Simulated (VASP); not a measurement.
A run of VASP 6.6.1:

The input INCAR:

```
SYSTEM = Ta16H
PREC = Accurate
ENCUT = 400
EDIFF = 1E-6
ISMEAR = 0
SIGMA = 0.1
LREAL = .FALSE.
LASPH = .TRUE.
NELM = 120
ALGO = Normal
ISIF = 2
LWAVE = .FALSE.
LCHARG = .FALSE.
GGA = PE
NBANDS = 102
GGA_COMPAT = .FALSE.
```

The input KPOINTS:

```
regular mesh
0
G
  3 3 3
  0 0 0
```

Contents of POSCAR:

```
Ta16H
1.0
    6.6200000000      0.0000000000      0.0000000000
    0.0000000000      6.6200000000      0.0000000000
    0.0000000000      0.0000000000      6.6200000000
Ta H
16 1
Direct
    0.0055283988     -0.0001199396     -0.0087465257
    0.4984141994     -0.0001202417     -0.0007877644
   -0.0006851964      0.4998797583      0.0005516616
    0.0055318731     -0.0001199396      0.5090735650
    0.2519111782      0.2508318731      0.2501589124
    0.4992012085      0.4998768882      0.0017567976
    0.4984119335     -0.0001200906      0.5011084592
    0.7447935045      0.2587688822      0.2501596677
   -0.0006850453      0.4998793051      0.4997688822
    0.2519122356      0.7489258308      0.2501587613
    0.2511149547      0.2482915408      0.7501631420
    0.4991989426      0.4998767372      0.4985617825
    0.7447898792      0.7409830816      0.2501595166
    0.7510101208      0.2494821752      0.7501590634
    0.2511161631      0.7514670695      0.7501632931
    0.7510105740      0.7502759819      0.7501595166
    0.8752176737     -0.0001252266      0.2501687311
```

Potentials or basis: VASP PAW PBE potentials, release 64 (Ta_pv, H).

Run with:

```sh
$ cat potpaw_PBE.64/Ta_pv/POTCAR potpaw_PBE.64/H/POTCAR > POTCAR
$ mpirun -np 1 vasp_std > vasp.out
```

Hardware: 1 thread of Oxide Virtual Turin-like Processor, with other jobs on the host.

Task: How long does it take, and how much memory?

Result: It took 10 min on 1 thread of Oxide Virtual Turin-like Processor (shared host), peak memory 0.39 GiB. Counts: scf iterations 16, k points 14.
